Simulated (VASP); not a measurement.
Crystal: Fe3Co2.

```
CELL_PARAMETERS angstrom
2.52798 0.00000 0.00000
-1.26399 2.18929 0.00000
0.00000 0.00000 19.84492
ATOMIC_POSITIONS crystal
Fe 0.33333 0.66667 0.75000
Fe 0.33333 0.66667 0.15000
Fe 0.33333 0.66667 0.35000
Fe 0.66667 0.33333 0.85000
Fe 0.66667 0.33333 0.25000
Fe 0.66667 0.33333 0.65000
Co 0.33333 0.66667 0.95000
Co 0.33333 0.66667 0.55000
Co 0.66667 0.33333 0.05000
Co 0.66667 0.33333 0.45000
```

| Property | Result |
| --- | --- |
| Program | VASP 6.6.1 |
| Task | relaxation of cell and atoms |
| Functional | PBE |
| Potentials or basis | VASP PAW PBE potentials, release 64 (Fe, Co) |
| Cutoff | 600 eV |
| k mesh | 6 × 6 × 1 |
| Occupations | gaussian, width 0.1 eV |
| Spin | collinear spin, ferromagnetic start |
| Starting moments | [4.0, 4.0, 4.0, 4.0, 4.0, 4.0, 3.0, 3.0, 3.0, 3.0] μB |

At the start: pressure 11.2 GPa; volume 10.98 Å³/atom.

Task: How do energy, volume and symmetry change on relaxing?

Result: Over 11 steps the energy falls by 60.3 meV/atom and the volume is 11.58 Å³/atom (+5.4 %); space group P6_3/mmc (No. 194, to 0.1 Å) before and after; moment 22.22 μB per cell.

Step by step:
| step | energy change (eV) | largest force (eV/Å) | pressure (GPa) | volume (Å³) |
| --- | --- | --- | --- | --- |
| 1 | 0.0000 | 0.5805 | 11.25 | 109.83 |
| 2 | -0.2420 | 0.4089 | -10.10 | 122.48 |
| 3 | -0.3684 | 0.4150 | -3.32 | 117.63 |
| 4 | -0.5653 | 0.3104 | -2.03 | 116.78 |
| 5 | -0.5863 | 0.2474 | -1.47 | 116.47 |
| 6 | -0.5870 | 0.2343 | -1.25 | 116.40 |
| 7 | -0.5969 | 0.0799 | 1.37 | 114.87 |
| 8 | -0.5979 | 0.1171 | 0.79 | 115.21 |
| 9 | -0.6022 | 0.0637 | 0.07 | 115.66 |
| 10 | -0.6022 | 0.0631 | 0.05 | 115.69 |
| 11 | -0.6032 | 0.0312 | -0.19 | 115.80 |

Final structure:
```cif
data_structure
_symmetry_space_group_name_H-M 'P 1'
_symmetry_Int_Tables_number 1
_cell_length_a 2.5081
_cell_length_b 2.5081
_cell_length_c 21.2558
_cell_angle_alpha 90.000
_cell_angle_beta 90.000
_cell_angle_gamma 120.000
_cell_volume 115.80
loop_
_atom_site_label
_atom_site_type_symbol
_atom_site_fract_x
_atom_site_fract_y
_atom_site_fract_z
_atom_site_occupancy
Fe1 Fe 0.33333 0.66667 0.75000 1
Fe2 Fe 0.33333 0.66667 0.14735 1
Fe3 Fe 0.33333 0.66667 0.35265 1
Fe4 Fe 0.66667 0.33333 0.85265 1
Fe5 Fe 0.66667 0.33333 0.25000 1
Fe6 Fe 0.66667 0.33333 0.64735 1
Co1 Co 0.33333 0.66667 0.95302 1
Co2 Co 0.33333 0.66667 0.54698 1
Co3 Co 0.66667 0.33333 0.04698 1
Co4 Co 0.66667 0.33333 0.45302 1
```

Caveat: the k points lie up to 0.48 Å⁻¹ apart in the final cell.

Cost: the PBE cell relaxation behind this (10 atoms in its input) took 51 min of wall time on one MPI rank of Intel Xeon 8259CL. The command was `mpirun -np 1 vasp_std > vasp.out`. The host was shared with other jobs, which can slow a run.
